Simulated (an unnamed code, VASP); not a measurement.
## YN in VASP and in the unnamed code

```
CELL_PARAMETERS angstrom
0.00000 2.69086 2.69086
2.69086 0.00000 2.69086
2.69086 2.69086 0.00000
ATOMIC_POSITIONS crystal
Y 0.00000 0.00000 0.00000
N 0.75000 0.75000 0.75000
```

Alike in both runs: task single point; functional PBE; k mesh 6 × 6 × 6; occupations gaussian, width 0.1 eV; no spin polarisation.

```csv
,VASP,unnamed code
version,VASP 6.6.1,unnamed code
potentials or method,"VASP PAW PBE potentials, release 64 (Y_sv, N), cutoff 600 eV","scalar-relativistic, plane waves, PAW"
valence electrons in the cell,16,16
```

```tsv
	VASP	unnamed code	unnamed code less VASP
gap on the k mesh at the Fermi level (eV)	1.91	1.92	+0.012
least direct gap on the mesh (eV)	2.20	2.20	+0.003
pressure (GPa)	-6.0	-5.8	+0.20
```

Time and hardware:

|  | VASP | unnamed code |
| --- | --- | --- |
| wall time | not given | 0.78 s |
| run on | 1 core | 1 thread |
| processor | Intel Xeon 8259CL | Intel Xeon Platinum 8375C (Ice Lake) |
| launch command | `mpirun -np 1 vasp_std > vasp.out` | `dft run input.yaml --threads 1 --pin off --max-ram 2560MiB --backend cpu --events-out ev --progress --plain --runs-dir out` |

Each run was timed once on a shared host, so it is rough. A run may also have computed things that aren't shown. The unnamed code was a development build.
